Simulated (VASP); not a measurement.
A run of VASP 6.6.1 is set up as follows.

The input INCAR:

```
SYSTEM = CsI
PREC = Accurate
ENCUT = 500
EDIFF = 1E-6
ISMEAR = 0
SIGMA = 0.01
LREAL = .FALSE.
LASPH = .TRUE.
NELM = 120
ALGO = Normal
ISIF = 2
LWAVE = .FALSE.
LCHARG = .FALSE.
GGA = PE
NBANDS = 15
GGA_COMPAT = .FALSE.
```

The input KPOINTS:

```
Automatic mesh
0
G
  6 6 6
  0 0 0
```

Contents of POSCAR:

```
CsI
1.0
    0.0000000000      3.2401877704      3.2401877704
    3.2401877704      0.0000000000      3.2401877704
    3.2401877704      3.2401877704      0.0000000000
Cs I
1 1
Direct
    0.0000000000      0.0000000000      0.0000000000
    0.5000000000      0.5000000000      0.5000000000
```

Potentials or basis: VASP PAW PBE potentials, release 64 (Cs_sv, I).

The run is started by

```bash
$ cat potpaw_PBE.64/Cs_sv/POTCAR potpaw_PBE.64/I/POTCAR > POTCAR
$ mpirun -np 1 vasp_std > vasp.out
```

**Question.** Predict the pressure.

**Answer.** 21.2 GPa.

**Question.** What does it give for the band gap on the k mesh?

**Answer.** 2.63 eV, direct.

Caveat: spin-orbit coupling is left out, which moves the levels of the heavy elements. A k mesh can miss the band edges.

Cost: the PBE single point behind this (2 atoms in its input) took 30 s of wall time on one MPI rank of Intel Xeon 8259CL. The host was shared with other jobs.
